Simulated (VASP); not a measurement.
# AlP in VASP: notebook

The runs below take AlP through single point, with PBE+D3(BJ).

All numbers are computed with VASP 6.6.1; they aren't measurements. Logs are shortened: lines on timing, memory, paths and dates and some standing lists are left out, and cuts for length are marked.

## 1. The cell of the first run

The cell holds a slab with vacuum, 4 atoms: a = 3.927 Å, b = 3.927 Å, c = 17.504 Å, α = 90.00°, β = 90.00°, γ = 120.00°.

## 2. Single point, PBE+D3(BJ) (layers slid over each other)

Contents of INCAR:

```
ALGO = Normal
DIPOL = 0.5 0.5 0.357
EDIFF = 1E-6
ENCUT = 400
GGA = PE
GGA_COMPAT = False
IDIPOL = 3
ISIF = 2
ISMEAR = 0
IVDW = 12
LASPH = True
LCHARG = False
LDIPOL = True
LREAL = False
LWAVE = False
NBANDS = 16
NELM = 120
NELMDL = -8
PREC = Accurate
SIGMA = 0.05
```

Contents of KPOINTS:

```
k-points
0
Gamma
  9 9 1
```

Contents of POSCAR:

```
AlP
1.0
    3.9268568308      0.0000000000      0.0000000000
   -1.9634284154      3.4007577725      0.0000000000
    0.0000000000      0.0000000000     17.5035491357
Al P
2 2
Direct
    0.3333333333      0.6666666667      0.2570907172
    0.5555555556      0.4444444444      0.4571515471
    0.6666666667      0.3333333333      0.2571921005
    0.8888888889      0.1111111111      0.4572529305
```

Potentials or basis: VASP PAW PBE potentials, release 64 (Al, P).

Started as:

```console
$ cat potpaw_PBE.64/Al/POTCAR potpaw_PBE.64/P/POTCAR > POTCAR
$ mpirun -np 1 vasp_std > vasp.out
```

OUTCAR:

```text
EDIFF = 1E-6
   ENCUT = 400
   GGA = PE
   ISIF = 2
   ISMEAR = 0
   IVDW = 12
   LASPH = True
   LREAL = False
   NELM = 120
   NELMDL = -8
   PREC = Accurate
 IVDW          = 12

 ion  position               nearest neighbor table
   1  0.333  0.667  0.257-   3 2.27   3 2.27   3 2.27
   2  0.556  0.444  0.457-   4 2.27   4 2.27   4 2.27
   3  0.667  0.333  0.257-   1 2.27   1 2.27   1 2.27
   4  0.889  0.111  0.457-   2 2.27   2 2.27   2 2.27

  LATTYP: Found a hexagonal cell.
 ALAT       =     3.9268568308
 C/A-ratio  =     4.4573942697

  Lattice vectors:

 A1 = (   3.9268568308,   0.0000000000,   0.0000000000)
 A2 = (  -1.9634284154,   3.4007577725,   0.0000000000)
 A3 = (   0.0000000000,   0.0000000000,  17.5035491357)

Analysis of symmetry for initial positions (statically):
=====================================================================
 Subroutine PRICEL returns:
 Original cell was already a primitive cell.

 Routine SETGRP: Setting up the symmetry group for a
 hexagonal supercell.

 Subroutine GETGRP returns: Found  2 space group operations
 (whereof  2 operations were pure point group operations)
 out of a pool of 24 trial point group operations.

The static configuration has the point symmetry C_1h.

Analysis of symmetry for dynamics (positions and initial velocities):
=====================================================================
 Subroutine PRICEL returns:
 Original cell was already a primitive cell.

 Routine SETGRP: Setting up the symmetry group for a
 hexagonal supercell.

 Subroutine GETGRP returns: Found  2 space group operations
 (whereof  2 operations were pure point group operations)
 out of a pool of 24 trial point group operations.

The dynamic configuration has the point symmetry C_1h.

 Subroutine INISYM returns: Found  2 space group operations
 (whereof  2 operations are pure point group operations),
 and found     1 'primitive' translations

----------------------------------------------------------------------------------------

                                     Primitive cell

  volume of cell :     233.7475

  direct lattice vectors                    reciprocal lattice vectors
     3.926856831  0.000000000  0.000000000     0.254656598  0.147026055  0.000000000
    -1.963428415  3.400757772  0.000000000     0.000000000  0.294052110  0.000000000
     0.000000000  0.000000000 17.503549136     0.000000000  0.000000000  0.057131270

  length of vectors
     3.926856831  3.926856831 17.503549136     0.294052110  0.294052110  0.057131270

  position of ions in fractional coordinates (direct lattice)
     0.333333333  0.666666667  0.257090717
     0.555555556  0.444444444  0.457151547
     0.666666667  0.333333333  0.257192100
     0.888888889  0.111111111  0.457252930

  ion indices of the primitive-cell ions
   primitive index   ion index
                 1           1
                 2           2
                 3           3
                 4           4

----------------------------------------------------------------------------------------

 KPOINTS: k-points

Automatic generation of k-mesh.
 Grid dimensions read from file:
 generate k-points for:    9    9    1

 Generating k-lattice:

  Cartesian coordinates                     Fractional coordinates (reciprocal lattice)
     0.028295178  0.016336228  0.000000000     0.111111111  0.000000000  0.000000000
     0.000000000  0.032672457  0.000000000     0.000000000  0.111111111  0.000000000
     0.000000000  0.000000000  0.057131270     0.000000000  0.000000000  1.000000000

  Length of vectors
     0.032672457  0.032672457  0.057131270

  Shift w.r.t. Gamma in fractional coordinates (k-lattice)
     0.000000000  0.000000000  0.000000000

 Subroutine IBZKPT returns following result:
 ===========================================

 Found     25 irreducible k-points:

 Following reciprocal coordinates:
            Coordinates               Weight
  0.000000  0.000000  0.000000      1.000000
  0.111111  0.000000  0.000000      4.000000
 -0.111111  0.111111  0.000000      2.000000
  0.222222 -0.000000  0.000000      4.000000
 -0.222222  0.222222  0.000000      2.000000
  0.333333  0.000000  0.000000      4.000000
[... 16 lines left out ...]
 -0.222222 -0.444444  0.000000      4.000000
  0.444444  0.333333  0.000000      4.000000
   k-points           NKPTS =     25   k-points in BZ     NKDIM =     25   number of bands    NBANDS=     16
   number of dos      NEDOS =    301   number of ions     NIONS =      4
   total plane-waves  NPLWV =  94080
   dimension x,y,z NGX =    28 NGY =   28 NGZ =  120
   dimension x,y,z NGXF=    56 NGYF=   56 NGZF=  240
   ions per type =               2   2
   NGX,Y,Z   is equivalent  to a cutoff of  11.85, 11.85, 11.40 a.u.
   NGXF,Y,Z  is equivalent  to a cutoff of  23.71, 23.71, 22.79 a.u.
 SYSTEM =  unknown system
   PREC   = accura    normal or accurate (medium, high low for compatibility)
   ISTART =      0    job   : 0-new  1-cont  2-samecut
   ICHARG =      2    charge: 1-file 2-atom 10-const
   ISPIN  =      1    spin polarized calculation?
   LNONCOLLINEAR =      F non collinear calculations
   LSORBIT =      F    spin-orbit coupling
   LASPH  =      T    aspherical Exc in radial PAW
   ENCUT  =  400.0 eV  29.40 Ry    5.42 a.u.   6.40  6.40 28.54*2*pi/ulx,y,z
   NELM   =    120;   NELMIN=  2; NELMDL= -8     # of ELM steps
   EDIFF  = 0.1E-05   stopping-criterion for ELM
   LREAL  =      F    real-space projection
   EDIFFG = 0.1E-04   stopping-criterion for IOM
   NSW    =      0    number of steps for IOM
   IBRION =     -1    ionic relax: 0-MD 1-quasi-New 2-CG
   NFREE  =      0    steps in history (QN), initial steepest desc. (CG)
   ISIF   =      2    stress and relaxation
   ISYM   =      2    0-nonsym 1-usesym 2-fastsym
   POTIM  = 0.5000    time-step for ionic-motion
   TEBEG  =    0.0;   TEEND  =   0.0 temperature during run
   PSTRESS=    0.0 pullay stress
   NELECT =      16.0000    total number of electrons
   NUPDOWN=      -1.0000    fix difference up-down
   EMIN   =  10.00;   EMAX   =-10.00  energy-range for DOS
   EFERMI =   0.00;   METHOD = LEGACY
   ISMEAR =     0;   SIGMA  =   0.05  broadening in eV -4-tet -1-fermi 0-gaus
   EFERMI_NEDOS =   21; number of points for ismear=-14 and -15
   IALGO  =     38    algorithm
   IMIX   =      4    mixing-type and parameters
     AMIX     =   0.40;   BMIX     =  1.00
     AMIX_MAG =   1.60;   BMIX_MAG =  1.00
  volume/ion in A,a.u.               =      58.44       394.35
  Fermi-wavevector in a.u.,A,eV,Ry     =   0.669678  1.265507  6.101781  0.448468
  Thomas-Fermi vector in A             =   1.744965
   LORBIT       =      0    0 simple, 1 ext, 2 COOP (PROOUT), +10 PAW based schemes
   GGA     = PE    functional components
   LHFCALC =     F    Hartree Fock is set to
   AEXX    =    0.0000 exact exchange contribution
   IVDW    =    12    specifies the selected vdW correction
   LEPSILON=     F    determine dielectric tensor
   LRPA    =     F    only Hartree local field effects (RPA)
 non-spin polarized calculation
 Gauss-broadening in eV      SIGMA  =   0.05
  energy-cutoff  :      400.00
  volume of cell :      233.75
 maximum number of plane-waves:      4285
 NGX is ok and might be reduce to    28
   NGX = 13   NGY = 13   NGZ = 57

 dipolmoment           0.000000      0.000000     -0.000020 electrons x Angstroem

 number of electron      15.9999999 magnetization

 dipolmoment           0.000000      0.000000      0.024639 electrons x Angstroem

 Free energy of the ion-electron system (eV)
  ---------------------------------------------------
  ext. energy  EPLUGINS =         0.00000000
  ---------------------------------------------------
  free energy    TOTEN  =       -18.67173095 eV

  energy without entropy =      -18.67173095  energy(sigma->0) =      -18.67173095

 E-fermi :  -1.3736     XC(G=0):  -4.0866

 val. band max:       -1.5892293881   @ k =   0.3333   0.2222   0.0000
 cond. band min:       0.0123567603   @ k =  -0.4444   0.4444   0.0000
 fundamental gap:      1.6015861484
 Fermi energy:        -1.3735941968

 k-point     1 :       0.0000    0.0000    0.0000
  band No.  band energies     occupation
      1     -12.7851      2.00000
      2     -12.2934      2.00000
      3      -4.7162      2.00000
      4      -3.0249      2.00000
      5      -3.0167      2.00000
      6      -2.8671      2.00000
[... 8 lines left out ...]
     15       2.8460      0.00000
     16       3.0979      0.00000

 k-point     2 :       0.1111    0.0000    0.0000
  band No.  band energies     occupation
      1     -12.6723      2.00000
      2     -12.1845      2.00000
      3      -4.6022      2.00000
      4      -3.8088      2.00000
      5      -3.4553      2.00000
      6      -3.1650      2.00000
[... 8 lines left out ...]
     15       3.2310      0.00000
     16       3.2568      0.00000

 k-point     3 :      -0.1111    0.1111    0.0000
  band No.  band energies     occupation
      1     -12.6717      2.00000
      2     -12.1854      2.00000
      3      -4.6014      2.00000
      4      -3.8212      2.00000
      5      -3.4219      2.00000
      6      -3.1835      2.00000
[... 8 lines left out ...]
     15       3.2027      0.00000
     16       3.2307      0.00000
[... 362 lines left out ...]
 k-point    23 :      -0.2222   -0.4444    0.0000
  band No.  band energies     occupation
      1     -11.3150      2.00000
      2     -10.9347      2.00000
      3      -7.1785      2.00000
      4      -6.7613      2.00000
      5      -5.2275      2.00000
      6      -4.8572      2.00000
[... 8 lines left out ...]
     15       4.8009      0.00000
     16       5.2334      0.00000

 k-point    24 :       0.4444    0.3333    0.0000
  band No.  band energies     occupation
      1     -11.3042      2.00000
      2     -10.9499      2.00000
      3      -7.1434      2.00000
      4      -6.7898      2.00000
      5      -5.2365      2.00000
      6      -4.8483      2.00000
[... 8 lines left out ...]
     15       4.8366      0.00000
     16       5.0055      0.00000

 [... further k-points ...]

------------------------ aborting loop because EDIFF is reached ----------------------------------------

 vacuum level on the upper side and lower side of the slab       (xc-potential included)         0.006        -0.310

 Edisp (eV)   -0.75493

 E8    (eV) :    -0.3251

  FORCE on cell =-STRESS in cart. coord.  units (eV):
  Direction    XX          YY          ZZ          XY          YZ          ZX
  --------------------------------------------------------------------------------------
  -------------------------------------------------------------------------------------
  Total       0.10804    -0.14294    -0.20898    -0.21736    -0.36232     0.62756
  in kB       0.74053    -0.97978    -1.43242    -1.48984    -2.48348     4.30152
  external pressure =       -0.56 kB  Pullay stress =        0.00 kB

 VOLUME and BASIS-vectors are now :
 -----------------------------------------------------------------------------
  energy-cutoff  :      400.00
  volume of cell :      233.75
      direct lattice vectors                 reciprocal lattice vectors
     3.926856831  0.000000000  0.000000000     0.254656598  0.147026055  0.000000000
    -1.963428415  3.400757772  0.000000000     0.000000000  0.294052110  0.000000000
     0.000000000  0.000000000 17.503549136     0.000000000  0.000000000  0.057131270

 POSITION                                       TOTAL-FORCE (eV/Angst)
 -----------------------------------------------------------------------------------
     -0.00000      2.26717      4.50000         0.095008     -0.054853      0.106561
      1.30895      1.51145      8.00177         0.012374     -0.007144     -0.217272
      1.96343      1.13359      4.50177        -0.274312      0.158374     -0.052214
      3.27238      0.37786      8.00355         0.166930     -0.096377      0.162925
 -----------------------------------------------------------------------------------
    total drift:                                0.000132     -0.000076     -0.000245

  FREE ENERGIE OF THE ION-ELECTRON SYSTEM (eV)
  ---------------------------------------------------
  free  energy   TOTEN  =       -19.4266644214 eV

  energy  without entropy=      -19.4266644214  energy(sigma->0) =      -19.42666442

 vacuum level on the upper side and lower side of the slab         3.550         3.225
```

Run time: 3.2 min. Hardware: 1 thread of Intel Xeon 8481C, shared host; peak memory 0.31 GiB.

What came out:

```
Free energy                : -19.4267 eV
Largest force              : 0.321 eV/Å
Band gap on the k mesh     : 1.60 eV (least direct gap 1.84 eV)
Dispersion energy per atom : -0.189 eV
```

Forces on the atoms (eV/Å):
```
Al   0.095 -0.055  0.107
Al   0.012 -0.007 -0.217
P   -0.274  0.158 -0.052
P    0.167 -0.096  0.163
```

Levels at points of the mesh, in eV from the valence-band top:
```
           k point  band 4  band 5  band 6  band 7  band 8  band 9  band 10  band 11  band 12  band 13
(0.00, 0.00, 0.00)   -1.44   -1.43   -1.28   -1.11   -1.07    1.91     2.47     4.03     4.09     4.19
```

Caveat: the cell differs from its parent crystal (layers slid over each other).

## 3. Single point, PBE+D3(BJ) (layers slid over each other)

Contents of INCAR:

```
PREC = Accurate ; ENCUT = 400
EDIFF = 1E-6 ; ISMEAR = 0
SIGMA = 0.05 ; LREAL = False
LASPH = True ; NELM = 120
ALGO = Normal ; ISIF = 2
LWAVE = False ; LCHARG = True
LDIPOL = True ; IDIPOL = 3
DIPOL = 0.5 0.5 0.409 ; GGA = PE
IVDW = 12 ; LELF = True
LVHAR = True ; LVACPOTAV = True
NBANDS = 16 ; GGA_COMPAT = False
NELMDL = -8
```

Contents of KPOINTS:

```
Automatic mesh
0
Gamma
  9 9 1
```

Contents of POSCAR:

```
AlP
1.0
    3.9268568308      0.0000000000      0.0000000000
   -1.9634284154      3.4007577725      0.0000000000
    0.0000000000      0.0000000000     17.5035491357
Al P
2 2
Direct
    0.3333333333      0.6666666667      0.2570907172
    0.5555555556      0.4444444444      0.5599878340
    0.6666666667      0.3333333333      0.2571921005
    0.8888888889      0.1111111111      0.5600892173
```

Potentials or basis: VASP PAW PBE potentials, release 64 (Al, P).

Started as:

```console
$ cat potpaw_PBE.64/Al/POTCAR potpaw_PBE.64/P/POTCAR > POTCAR
$ mpirun -np 1 vasp_std > vasp.out
```

It took 2.7 min on 1 thread of Intel Xeon 8481C, shared host; peak memory 0.31 GiB.

The run converged. Its results:

- Free energy: -19.2426 eV
- Largest force: 0.035 eV/Å
- Band gap on the k mesh: 2.24 eV (least direct gap 2.55 eV)
- Dispersion energy per atom: -0.143 eV

Forces on the atoms (eV/Å):
```
Al   0.002 -0.001  0.033
Al   0.002 -0.001 -0.035
P   -0.006  0.004  0.027
P    0.003 -0.002 -0.024
```

Levels at points of the mesh, in eV from the valence-band top:
```tsv
k point	band 6	band 7	band 8	band 9	band 10	band 11
(0.00, 0.00, 0.00)	-0.98	-0.95	-0.95	2.24	2.50	4.31
```

Caveat: the cell differs from its parent crystal (layers slid over each other).

## 4. Single point, PBE+D3(BJ) (layers slid over each other)

Contents of INCAR:

```
SYSTEM = AlP
PREC = Accurate
ENCUT = 400
EDIFF = 1E-6
ISMEAR = 0
SIGMA = 0.05
LREAL = .False.
LASPH = .True.
NELM = 120
ALGO = Normal
ISIF = 2
LWAVE = .False.
LCHARG = .False.
LDIPOL = .True.
IDIPOL = 3
DIPOL = 0.5 0.5 0.391
GGA = PE
IVDW = 12
NBANDS = 16
GGA_COMPAT = .False.
NELMDL = -8
```

Contents of KPOINTS:

```
regular mesh
0
Gamma
  9 9 1
  0 0 0
```

Contents of POSCAR:

```
AlP
1.0
    3.9268568308      0.0000000000      0.0000000000
   -1.9634284154      3.4007577725      0.0000000000
    0.0000000000      0.0000000000     17.5035491357
Al P
2 2
Direct
    0.3333333333      0.6666666667      0.2570907172
    0.8888888889      0.1111111111      0.5257090717
    0.6666666667      0.3333333333      0.2571921005
    1.2222222222     -0.2222222222      0.5258104550
```

Started as:

```console
$ cat potpaw_PBE.64/Al/POTCAR potpaw_PBE.64/P/POTCAR > POTCAR
$ mpirun -np 1 vasp_std > vasp.out
```

Wall time 94 s (1 thread of Intel Xeon (Emerald Rapids), shared host); peak memory 0.3 GiB.

Results (log left out):

* Free energy: -19.2940 eV
* Largest force: 0.074 eV/Å
* Band gap on the k mesh: 2.21 eV (least direct gap 2.46 eV)
* Dispersion energy per atom: -0.153 eV

Forces in eV/Å, atoms in the order of the input:
```
Al  -0.008  0.005  0.074
Al  -0.009  0.005 -0.066
P    0.004 -0.002  0.035
P    0.012 -0.007 -0.042
```

Levels at points of the mesh, in eV from the valence-band top:
```tsv
k point	band 6	band 7	band 8	band 9	band 10	band 11
(0.00, 0.00, 0.00)	-1.00	-0.95	-0.95	2.21	2.54	4.37
```

Caveat: the cell differs from its parent crystal (layers slid over each other).

## 5. Single point, PBE+D3(BJ) (layers slid over each other)

Contents of INCAR:

```
PREC = Accurate
ENCUT = 400
EDIFF = 1E-6
ISMEAR = 0
SIGMA = 0.05
LREAL = False
LASPH = True
NELM = 120
ALGO = Normal
ISIF = 2
LWAVE = False
LCHARG = True
LDIPOL = True
IDIPOL = 3
DIPOL = 0.5 0.5 0.357
GGA = PE
IVDW = 12
LELF = True
LVHAR = True
LVACPOTAV = True
NBANDS = 16
GGA_COMPAT = False
NELMDL = -8
```

Contents of KPOINTS:

```
regular mesh
0
Gamma
  9 9 1
```

Contents of POSCAR:

```
AlP
1.0
    3.9268568308      0.0000000000      0.0000000000
   -1.9634284154      3.4007577725      0.0000000000
    0.0000000000      0.0000000000     17.5035491357
Al P
2 2
Direct
    0.3333333333      0.6666666667      0.2570907172
    1.1111111111     -0.1111111111      0.4571515471
    0.6666666667      0.3333333333      0.2571921005
    1.4444444444     -0.4444444444      0.4572529305
```

Started as:

```console
$ cat potpaw_PBE.64/Al/POTCAR potpaw_PBE.64/P/POTCAR > POTCAR
$ mpirun -np 1 vasp_std > vasp.out
```

Wall time 2.5 min (1 thread of Intel Xeon (Emerald Rapids), shared host); peak memory 0.31 GiB.

Results (log left out):

```
Free energy                : -19.4263 eV
Largest force              : 0.321 eV/Å
Band gap on the k mesh     : 1.60 eV (least direct gap 1.84 eV)
Dispersion energy per atom : -0.189 eV
```

Forces in eV/Å, atoms in the order of the input:
```
Al   0.012 -0.007  0.217
Al   0.095 -0.055 -0.106
P    0.167 -0.096 -0.163
P   -0.274  0.158  0.053
```

Levels at points of the mesh, in eV from the valence-band top:
| k point | band 6 | band 7 | band 8 | band 9 | band 10 | band 11 |
| --- | --- | --- | --- | --- | --- | --- |
| (0.00, 0.00, 0.00) | -1.28 | -1.11 | -1.07 | 1.91 | 2.47 | 4.04 |

Caveat: the cell differs from its parent crystal (layers slid over each other).

## 6. Single point, PBE+D3(BJ) (layers slid over each other)

Contents of INCAR:

```
  PREC = Accurate
  ENCUT = 400
  EDIFF = 1E-6
  ISMEAR = 0
  SIGMA = 0.05
  LREAL = F
  LASPH = T
  NELM = 120
  ALGO = Normal
  ISIF = 2
  LWAVE = F
  LCHARG = F
  LDIPOL = T
  IDIPOL = 3
  DIPOL = 0.5 0.5 0.409
  GGA = PE
  IVDW = 12
  NBANDS = 16
  GGA_COMPAT = F
  NELMDL = -8
```

KPOINTS is that of step 5.

Contents of POSCAR:

```
AlP
1.0
    3.9268568308      0.0000000000      0.0000000000
   -1.9634284154      3.4007577725      0.0000000000
    0.0000000000      0.0000000000     17.5035491357
Al P
2 2
Direct
    0.3333333333      0.6666666667      0.2570907172
    1.1111111111     -0.1111111111      0.5599878340
    0.6666666667      0.3333333333      0.2571921005
    1.4444444444     -0.4444444444      0.5600892173
```

Potentials or basis: VASP PAW PBE potentials, release 64 (Al, P).

Started as:

```console
$ cat potpaw_PBE.64/Al/POTCAR potpaw_PBE.64/P/POTCAR > POTCAR
$ mpirun -np 1 vasp_std > vasp.out
```

Wall time 98 s (1 thread of Intel Xeon 8481C, shared host); peak memory 0.31 GiB.

Results (log left out):

- Free energy: -19.2426 eV
- Largest force: 0.036 eV/Å
- Band gap on the k mesh: 2.25 eV (least direct gap 2.55 eV)
- Dispersion energy per atom: -0.143 eV

Forces in eV/Å, atoms in the order of the input:
```
Al   0.002 -0.001  0.036
Al   0.002 -0.001 -0.033
P    0.003 -0.002  0.024
P   -0.006  0.004 -0.027
```

Levels at points of the mesh, in eV from the valence-band top:
```csv
k point,band 4,band 5,band 6,band 7,band 8,band 9,band 10,band 11,band 12,band 13
"(0.00, 0.00, 0.00)",-1.80,-0.97,-0.97,-0.96,-0.95,2.25,2.50,4.31,4.54,4.54
```

Caveat: the cell differs from its parent crystal (layers slid over each other).

## 7. The runs side by side

| cell | gap on the mesh (eV) | largest force (eV/Å) |
| --- | --- | --- |
| as given, atomic positions A | 1.60 | 0.32 |
| as given, atomic positions B | 2.24 | 0.04 |
| as given, atomic positions C | 2.21 | 0.07 |
| as given, atomic positions D | 1.60 | 0.32 |
| as given, atomic positions E | 2.25 | 0.04 |

Alike in all rows: task single point; level PBE+D3(BJ); potentials or basis VASP PAW PBE potentials, release 64 (Al, P); no spin polarisation; k mesh 9 × 9 × 1; cutoff (eV) 400; smearing gaussian 0.05 eV.

Total energies depend on the potentials used, so only differences within one code and one set of settings carry meaning.
